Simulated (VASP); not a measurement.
Input of a VASP 6.6.1 run:

Contents of INCAR:

```
  ALGO = Normal
  EDIFF = 1E-6
  ENCUT = 500
  GGA = PE
  GGA_COMPAT = False
  ISIF = 2
  ISMEAR = 0
  LASPH = True
  LCHARG = False
  LREAL = False
  LWAVE = False
  NBANDS = 28
  NELM = 120
  PREC = Accurate
  SIGMA = 0.2
```

File KPOINTS:

```
k-points
0
Gamma
  5 5 2
```

The input POSCAR:

```
Ti2TeP2
1.0
    3.9566481770      0.0000000000      0.0000000000
   -1.9783240885      3.4265578351      0.0000000000
    0.0000000000      0.0000000000      8.0129049083
Ti Te P
2 1 2
Direct
    0.6666666667      0.3333333333      0.2075410676
    0.6666666667      0.3333333333      0.7924589324
    0.3333333333      0.6666666667      0.0000000000
    0.3333333333      0.6666666667      0.5000000000
    0.6666666667      0.3333333333      0.5000000000
```

Potentials or basis: VASP PAW PBE potentials, release 64 (Ti_sv, Te, P).

The run is started by

```sh
$ cat potpaw_PBE.64/Ti_sv/POTCAR potpaw_PBE.64/Te/POTCAR potpaw_PBE.64/P/POTCAR > POTCAR
$ mpirun -np 1 vasp_std > vasp.out
```

**Question.** What does it give for the band gap on the k mesh?

**Answer.** Zero (bands 20 and 21 overlap by 0.21 eV).

**Question.** What does it give for the pressure?

**Answer.** -0.5 GPa.

**Question.** Predict the largest force.

**Answer.** 0.026 eV/Å.

Stress tensor (GPa, compression positive):
```
-0.52  0.00  0.00
 0.00 -0.52  0.00
 0.00  0.00 -0.36
```

Caveat: the k points lie up to 0.39 Å⁻¹ apart; spin-orbit coupling is left out, which moves the levels of the heavy elements.

The PBE single point behind this (5 atoms in its input) took 44 s of wall time on one MPI rank of Intel Xeon 8481C. The host was shared with other jobs, which can slow a run.
